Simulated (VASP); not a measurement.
# Zn3Se2S (P3m1) in VASP: further runs

The runs below take Zn3Se2S through single point, relaxation of shape and atoms at fixed volume, with PBE.

Everything below comes from runs of VASP 6.6.1. Logs are shortened: lines on timing, memory, paths and dates and some standing lists are left out, and cuts for length are marked.

### 1 The cell of the first run

It takes space group P3m1 (No. 156, trigonal). The conventional cell has a = 3.986 Å, b = 3.986 Å, c = 9.766 Å, α = 90.00°, β = 90.00°, γ = 120.00°. Zn (site symmetry 3m) has 1 S at 2.36 Å and 3 Se at 2.46 Å within 3.1 Å. Within 3.2 Å of Zn (site symmetry 3m) lie 4 Se at 2.46 to 2.47 Å. Within 3.2 Å of Zn (site symmetry 3m) lie 3 S at 2.41 Å and 1 Se at 2.48 Å. Within 3.2 Å of Se (site symmetry 3m) lie 4 Zn at 2.46 to 2.47 Å. Within 3.2 Å of Se (site symmetry 3m) lie 4 Zn at 2.46 to 2.48 Å. S (site symmetry 3m) has 4 Zn at 2.36 to 2.41 Å within 3.1 Å.

### 2 Single point, PBE

The input, INCAR:

```
SYSTEM = Zn3Se2S
PREC     = Accurate       ! precision mode
ENCUT    = 520            ! plane-wave cutoff, eV
EDIFF    = 1E-7           ! SCF threshold, eV
ISMEAR   = 0              ! smearing method
SIGMA    = 0.1            ! smearing width, eV
LREAL    = .False.        ! projectors in reciprocal space
LASPH    = .True.         ! aspherical terms in the spheres
NELM     = 100            ! most SCF steps
ALGO     = Normal         ! electronic algorithm
ISIF     = 2              ! what is computed and relaxed
LWAVE    = .False.        ! write WAVECAR
LCHARG   = .False.        ! write CHGCAR
GGA      = PE             ! functional
NBANDS   = 36             ! bands
```

The input, KPOINTS:

```
regular mesh
0
Gamma
  6 6 2
  0 0 0
```

The input, POSCAR:

```
Zn3Se2S
1.0
    3.9859881000      0.0000000000      0.0000000000
   -1.9929941000      3.4519670000      0.0000000000
    0.0000000000      0.0000000000      9.7655902000
Zn Se S
3 2 1
Direct
    0.0000000000      0.0000000000      0.9904880000
    0.6666667000      0.3333333000      0.3330910000
    0.3333333000      0.6666667000      0.6760390000
    0.6666667000      0.3333333000      0.0796640000
    0.3333333000      0.6666667000      0.4216970000
    0.0000000000      0.0000000000      0.7490200000
```

Potentials or basis: VASP PAW PBE potentials, release 64 (Zn, Se, S).

The run is started by

```bash
$ cat potpaw_PBE.64/Zn/POTCAR potpaw_PBE.64/Se/POTCAR potpaw_PBE.64/S/POTCAR > POTCAR
$ mpirun -np 1 vasp_std > vasp.out
```

OUTCAR:

```text
SYSTEM = Zn3Se2S
   PREC = Accurate
   ENCUT = 520
   EDIFF = 1E-7
   ISMEAR = 0
   LREAL = .False.
   LASPH = .True.
   NELM = 100
   ISIF = 2
   GGA = PE

 ion  position               nearest neighbor table
   1  0.000  0.000  0.990-   6 2.36   4 2.46   4 2.46   4 2.46
   2  0.667  0.333  0.333-   5 2.46   5 2.46   5 2.46   4 2.47
   3  0.333  0.667  0.676-   6 2.41   6 2.41   6 2.41   5 2.48
   4  0.667  0.333  0.080-   1 2.46   1 2.46   1 2.46   2 2.47
   5  0.333  0.667  0.422-   2 2.46   2 2.46   2 2.46   3 2.48
   6  0.000  0.000  0.749-   1 2.36   3 2.41   3 2.41   3 2.41

  LATTYP: Found a hexagonal cell.
 ALAT       =     3.9859881000
 C/A-ratio  =     2.4499797679

  Lattice vectors:

 A1 = (   3.9859881000,   0.0000000000,   0.0000000000)
 A2 = (  -1.9929941000,   3.4519670000,   0.0000000000)
 A3 = (   0.0000000000,   0.0000000000,   9.7655902000)

Analysis of symmetry for initial positions (statically):
=====================================================================
 Subroutine PRICEL returns:
 Original cell was already a primitive cell.

 Routine SETGRP: Setting up the symmetry group for a
 hexagonal supercell.

 Subroutine GETGRP returns: Found  6 space group operations
 (whereof  6 operations were pure point group operations)
 out of a pool of 24 trial point group operations.

The static configuration has the point symmetry C_3v.

Analysis of symmetry for dynamics (positions and initial velocities):
=====================================================================
 Subroutine PRICEL returns:
 Original cell was already a primitive cell.

 Routine SETGRP: Setting up the symmetry group for a
 hexagonal supercell.

 Subroutine GETGRP returns: Found  6 space group operations
 (whereof  6 operations were pure point group operations)
 out of a pool of 24 trial point group operations.

The dynamic configuration has the point symmetry C_3v.

 Subroutine INISYM returns: Found  6 space group operations
 (whereof  6 operations are pure point group operations),
 and found     1 'primitive' translations

----------------------------------------------------------------------------------------

                                     Primitive cell

  volume of cell :     134.3696

  direct lattice vectors                    reciprocal lattice vectors
     3.985988100  0.000000000  0.000000000     0.250878822  0.144844957  0.000000000
    -1.992994100  3.451967000  0.000000000     0.000000000  0.289689907  0.000000000
     0.000000000  0.000000000  9.765590200     0.000000000  0.000000000  0.102400365

  length of vectors
     3.985988100  3.985988165  9.765590200     0.289689912  0.289689907  0.102400365

  position of ions in fractional coordinates (direct lattice)
     0.000000000  0.000000000  0.990488000
     0.666666700  0.333333300  0.333091000
     0.333333300  0.666666700  0.676039000
     0.666666700  0.333333300  0.079664000
     0.333333300  0.666666700  0.421697000
     0.000000000  0.000000000  0.749020000

  ion indices of the primitive-cell ions
   primitive index   ion index
                 1           1
                 2           2
                 3           3
                 4           4
                 5           5
                 6           6

----------------------------------------------------------------------------------------

 KPOINTS: regular mesh

Automatic generation of k-mesh.
 Grid dimensions read from file:
 generate k-points for:    6    6    2

 Generating k-lattice:

  Cartesian coordinates                     Fractional coordinates (reciprocal lattice)
     0.041813137  0.024140826  0.000000000     0.166666667  0.000000000  0.000000000
     0.000000000  0.048281651  0.000000000     0.000000000  0.166666667  0.000000000
     0.000000000  0.000000000  0.051200182     0.000000000  0.000000000  0.500000000

  Length of vectors
     0.048281652  0.048281651  0.051200182

  Shift w.r.t. Gamma in fractional coordinates (k-lattice)
     0.000000000  0.000000000  0.000000000

 Subroutine IBZKPT returns following result:
 ===========================================

 Found     14 irreducible k-points:

 Following reciprocal coordinates:
            Coordinates               Weight
  0.000000  0.000000  0.000000      1.000000
  0.166667  0.000000  0.000000      6.000000
  0.333333 -0.000000  0.000000      6.000000
  0.500000 -0.000000  0.000000      3.000000
  0.166667  0.166667  0.000000      6.000000
  0.333333  0.166667  0.000000     12.000000
  0.333333  0.333333  0.000000      2.000000
  0.000000  0.000000  0.500000      1.000000
  0.166667  0.000000  0.500000      6.000000
  0.333333 -0.000000  0.500000      6.000000
  0.500000 -0.000000  0.500000      3.000000
  0.166667  0.166667  0.500000      6.000000
  0.333333  0.166667  0.500000     12.000000
  0.333333  0.333333  0.500000      2.000000
   k-points           NKPTS =     14   k-points in BZ     NKDIM =     14   number of bands    NBANDS=     36
   number of dos      NEDOS =    301   number of ions     NIONS =      6
   total plane-waves  NPLWV =  72000
   dimension x,y,z NGX =    30 NGY =   30 NGZ =   80
   dimension x,y,z NGXF=    60 NGYF=   60 NGZF=  160
   ions per type =               3   2   1
   NGX,Y,Z   is equivalent  to a cutoff of  12.51, 12.51, 13.62 a.u.
   NGXF,Y,Z  is equivalent  to a cutoff of  25.02, 25.02, 27.24 a.u.
 SYSTEM =  Zn3Se2S
   PREC   = accura    normal or accurate (medium, high low for compatibility)
   ISTART =      0    job   : 0-new  1-cont  2-samecut
   ICHARG =      2    charge: 1-file 2-atom 10-const
   ISPIN  =      1    spin polarized calculation?
   LNONCOLLINEAR =      F non collinear calculations
   LSORBIT =      F    spin-orbit coupling
   LASPH  =      T    aspherical Exc in radial PAW
   ENCUT  =  520.0 eV  38.22 Ry    6.18 a.u.   7.41  7.41 18.16*2*pi/ulx,y,z
   NELM   =    100;   NELMIN=  2; NELMDL= -5     # of ELM steps
   EDIFF  = 0.1E-06   stopping-criterion for ELM
   LREAL  =      F    real-space projection
   EDIFFG = 0.1E-05   stopping-criterion for IOM
   NSW    =      0    number of steps for IOM
   IBRION =     -1    ionic relax: 0-MD 1-quasi-New 2-CG
   NFREE  =      0    steps in history (QN), initial steepest desc. (CG)
   ISIF   =      2    stress and relaxation
   ISYM   =      2    0-nonsym 1-usesym 2-fastsym
   POTIM  = 0.5000    time-step for ionic-motion
   TEBEG  =    0.0;   TEEND  =   0.0 temperature during run
   PSTRESS=    0.0 pullay stress
   NELECT =      54.0000    total number of electrons
   NUPDOWN=      -1.0000    fix difference up-down
   EMIN   =  10.00;   EMAX   =-10.00  energy-range for DOS
   EFERMI =   0.00;   METHOD = LEGACY
   ISMEAR =     0;   SIGMA  =   0.10  broadening in eV -4-tet -1-fermi 0-gaus
   EFERMI_NEDOS =   21; number of points for ismear=-14 and -15
   IALGO  =     38    algorithm
   IMIX   =      4    mixing-type and parameters
     AMIX     =   0.40;   BMIX     =  1.00
     AMIX_MAG =   1.60;   BMIX_MAG =  1.00
  volume/ion in A,a.u.               =      22.39       151.13
  Fermi-wavevector in a.u.,A,eV,Ry     =   1.208108  2.282993 19.858038  1.459525
  Thomas-Fermi vector in A             =   2.343726
   LORBIT       =      0    0 simple, 1 ext, 2 COOP (PROOUT), +10 PAW based schemes
   GGA     = PE    functional components
   LHFCALC =     F    Hartree Fock is set to
   AEXX    =    0.0000 exact exchange contribution
   IVDW    =     0    specifies the selected vdW correction
   LEPSILON=     F    determine dielectric tensor
   LRPA    =     F    only Hartree local field effects (RPA)
 non-spin polarized calculation
 Gauss-broadening in eV      SIGMA  =   0.10
  energy-cutoff  :      520.00
  volume of cell :      134.37
 maximum number of plane-waves:      3679
 NGX is ok and might be reduce to    30

 number of electron      53.9999995 magnetization

 Free energy of the ion-electron system (eV)
  ---------------------------------------------------
  ext. energy  EPLUGINS =         0.00000000
  ---------------------------------------------------
  free energy    TOTEN  =       -18.84220445 eV

  energy without entropy =      -18.84220445  energy(sigma->0) =      -18.84220445

 E-fermi :   2.0984     XC(G=0):  -9.2817

 val. band max:        1.6300063391   @ k =   0.0000   0.0000   0.0000
 cond. band min:       2.8877059255   @ k =   0.0000   0.0000   0.0000
 fundamental gap:      1.2576995864
 Fermi energy:         2.0984498914

 k-point     1 :       0.0000    0.0000    0.0000
  band No.  band energies     occupation
      1     -11.5158      2.00000
      2     -10.9701      2.00000
      3     -10.9381      2.00000
      4      -4.9342      2.00000
      5      -4.9342      2.00000
      6      -4.8894      2.00000
[... 28 lines left out ...]
     35       8.0610      0.00000
     36       8.2865      0.00000

 k-point     2 :       0.1667    0.0000    0.0000
  band No.  band energies     occupation
      1     -11.3604      2.00000
      2     -10.8588      2.00000
      3     -10.8364      2.00000
      4      -4.9259      2.00000
      5      -4.8987      2.00000
      6      -4.8640      2.00000
[... 28 lines left out ...]
     35       8.0391      0.00000
     36       8.5422      0.00000

 k-point     3 :       0.3333   -0.0000    0.0000
  band No.  band energies     occupation
      1     -10.9898      2.00000
      2     -10.6646      2.00000
      3     -10.6007      2.00000
      4      -4.8926      2.00000
      5      -4.8317      2.00000
      6      -4.7982      2.00000
[... 28 lines left out ...]
     35       8.7078      0.00000
     36       9.1159      0.00000
[... 352 lines left out ...]
 k-point    13 :       0.3333    0.1667    0.5000
  band No.  band energies     occupation
      1     -10.7204      2.00000
      2     -10.6339      2.00000
      3     -10.4709      2.00000
      4      -4.8451      2.00000
      5      -4.8067      2.00000
      6      -4.7655      2.00000
[... 28 lines left out ...]
     35       8.7688      0.00000
     36       9.1387      0.00000

 k-point    14 :       0.3333    0.3333    0.5000
  band No.  band energies     occupation
      1     -10.5807      2.00000
      2     -10.5130      2.00000
      3     -10.5121      2.00000
      4      -4.8147      2.00000
      5      -4.7695      2.00000
      6      -4.7597      2.00000
[... 28 lines left out ...]
     35       8.8720      0.00000
     36       8.9965      0.00000

------------------------ aborting loop because EDIFF is reached ----------------------------------------

  FORCE on cell =-STRESS in cart. coord.  units (eV):
  Direction    XX          YY          ZZ          XY          YZ          ZX
  --------------------------------------------------------------------------------------
  -------------------------------------------------------------------------------------
  Total        0.1753773      0.1753773      0.1459390     -0.0000000      0.0000000     -0.0000000
  in kB        2.0911386      2.0911387      1.7401262     -0.0000000      0.0000000     -0.0000000
  external PRESSURE =       1.9741345 kB  Pullay stress =       0.0000000 kB

 VOLUME and BASIS-vectors are now :
 -----------------------------------------------------------------------------
  energy-cutoff  :      520.00
  volume of cell :      134.37
      direct lattice vectors                 reciprocal lattice vectors
     3.985988100  0.000000000  0.000000000     0.250878822  0.144844957  0.000000000
    -1.992994100  3.451967000  0.000000000     0.000000000  0.289689907  0.000000000
     0.000000000  0.000000000  9.765590200     0.000000000  0.000000000  0.102400365

 POSITION                                       TOTAL-FORCE (eV/Angst)
 -----------------------------------------------------------------------------------
      0.00000      0.00000      9.67270        -0.000000     -0.000000     -0.013122
      1.99299      1.15066      3.25283         0.000000      0.000000      0.001757
     -0.00000      2.30131      6.60192        -0.000000      0.000000      0.000499
      1.99299      1.15066      0.77797         0.000000     -0.000000      0.002132
     -0.00000      2.30131      4.11812        -0.000000      0.000000      0.003312
      0.00000      0.00000      7.31462         0.000000     -0.000000      0.005423
 -----------------------------------------------------------------------------------
    total drift:                               -0.000005     -0.000001      0.003303

  FREE ENERGIE OF THE ION-ELECTRON SYSTEM (eV)
  ---------------------------------------------------
  free  energy   TOTEN  =       -18.8422044505 eV

  energy  without entropy=      -18.8422044505  energy(sigma->0) =      -18.84220445
```

It took 3 min on 1 thread of Intel Xeon 8259CL, shared host; peak memory 0.28 GiB.

What came out:

```
Free energy            : -18.8422 eV
Pressure               : 0.2 GPa
Largest force          : 0.013 eV/Å
Band gap on the k mesh : 1.26 eV
```

Forces on the atoms (eV/Å):
```
Zn   0.000  0.000 -0.013
Zn   0.000  0.000  0.002
Zn   0.000  0.000  0.000
Se   0.000  0.000  0.002
Se   0.000  0.000  0.003
S    0.000  0.000  0.005
```

### 3 Single point, PBE (19.71 Å³/atom)

This run uses another cell than the first one, of 19.71 Å³/atom.

The input, INCAR:

```
SYSTEM = Zn3Se2S
PREC = Accurate
ENCUT = 520
EDIFF = 1E-7
ISMEAR = 0
SIGMA = 0.02
LREAL = .False.
LASPH = .True.
NELM = 60
ALGO = Normal
ISIF = 2
LWAVE = .False.
LCHARG = .True.
GGA = PE
LELF = .True.
LVHAR = .True.
NBANDS = 36
```

The input, KPOINTS:

```
Automatic mesh
0
Gamma
  12 12 4
  0 0 0
```

The input, POSCAR:

```
Zn3Se2S
1.0
    3.8176610430      0.0000000277      0.0000000000
   -1.9088305455      3.3061914325      0.0000000000
    0.0000000000      0.0000000000      9.3682492458
Zn Se S
3 2 1
Direct
    0.0000000000      0.0000000000      0.9893390169
    0.6666666667      0.3333333333      0.3328147833
    0.3333333333      0.6666666667      0.6772561362
    0.6666666667      0.3333333333      0.0800661658
    0.3333333333      0.6666666667      0.4228950771
    0.0000000000      0.0000000000      0.7476278205
```

Potentials or basis: VASP PAW PBE potentials, release 64 (Zn, Se, S).

The run is started by

```bash
$ cat potpaw_PBE.64/Zn/POTCAR potpaw_PBE.64/Se/POTCAR potpaw_PBE.64/S/POTCAR > POTCAR
$ mpirun -np 1 vasp_std > vasp.out
```

It took 9.8 min on 1 thread of Intel Xeon 8259CL, shared host; peak memory 0.39 GiB.

The run converged. Its results:

| Quantity | Value |
| --- | --- |
| Free energy | -18.3663 eV |
| Pressure | 10.6 GPa |
| Largest force | 0.010 eV/Å |
| Band gap on the k mesh | 1.74 eV |

Forces in eV/Å, atoms in the order of the input:
```
Zn   0.000  0.000 -0.008
Zn   0.000  0.000  0.000
Zn   0.000  0.000  0.010
Se   0.000  0.000 -0.001
Se   0.000  0.000  0.004
S    0.000  0.000 -0.005
```

Levels at points of the mesh, in eV from the valence-band top:
```tsv
k point	band 23	band 24	band 25	band 26	band 27	band 28	band 29	band 30	band 31	band 32
(0.00, 0.00, 0.00)	-0.64	-0.64	-0.20	0.00	0.00	1.74	2.84	3.23	5.74	5.74
(0.50, 0.00, 0.00)	-2.78	-2.35	-2.21	-1.72	-1.37	2.69	3.41	3.84	3.96	5.66
(0.00, 0.00, 0.50)	-1.41	-0.47	-0.47	-0.15	-0.15	2.53	3.11	3.14	5.71	5.99
(0.50, 0.00, 0.50)	-3.08	-2.72	-2.11	-1.18	-1.08	2.78	3.19	3.51	4.57	4.79
```

Caveat: the cell stands under pressure. A k mesh can miss the band edges.

(Part 1 of 2 ends here.)
